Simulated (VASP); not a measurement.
A run of VASP 6.6.1 is set up as follows.

Contents of INCAR:

```
PREC     = Accurate       # precision mode
ENCUT    = 600            # plane-wave cutoff, eV
EDIFF    = 1E-6           # SCF threshold, eV
ISMEAR   = 0              # smearing method
SIGMA    = 0.1            # smearing width, eV
LREAL    = F              # projectors in reciprocal space
LASPH    = T              # aspherical terms in the spheres
NELM     = 60             # most SCF steps
ALGO     = Fast           # electronic algorithm
ISIF     = 3              # what is computed and relaxed
LWAVE    = F              # write WAVECAR
LCHARG   = F              # write CHGCAR
GGA      = PE             # functional
IBRION   = 2              # ionic algorithm
NSW      = 100            # ionic steps
EDIFFG   = -0.01          # ionic threshold
```

Contents of KPOINTS:

```
Automatic mesh
0
Gamma
  24 24 12
```

File POSCAR:

```
ZnAu
1.0
    2.9509753557      0.0000000000      0.0000000000
   -1.4754876778      2.5556196240      0.0000000000
    0.0000000000      0.0000000000      4.3918998629
Zn Au
1 1
Direct
    0.6666666667      0.3333333333      0.0000000000
    0.0000000000      0.0000000000      0.5000000000
```

Potentials or basis: VASP PAW PBE potentials, release 64 (Zn, Au).

Launch:

```console
$ cat potpaw_PBE.64/Zn/POTCAR potpaw_PBE.64/Au/POTCAR > POTCAR
$ mpirun -np 1 vasp_std > vasp.out
```

Estimate the space group after relaxing (to 0.1 Å).

P-6m2 (No. 187).

What does it give for the band gap on the k mesh?

Zero (an odd number of electrons rules out a gap without spin polarisation).

What does it give for the relaxed volume?

16.66 Å³/atom.

Final structure:
```xyz
2
Lattice="3.0241 0.0000 0.0000 -1.5121 2.6190 0.0000 0.0000 0.0000 4.2080" Properties=species:S:1:pos:R:3 pbc="T T T"
Zn    1.5121    0.8730    0.0000
Au    0.0000    0.0000    2.1040
```

Caveat: spin-orbit coupling is left out, which moves the levels of the heavy elements.

Run time: the PBE cell relaxation behind this (2 atoms in its input) took 7.7 min (wall time) on one MPI rank of Intel Xeon 6975P-C (Granite Rapids). The host was shared, so the time is rough.
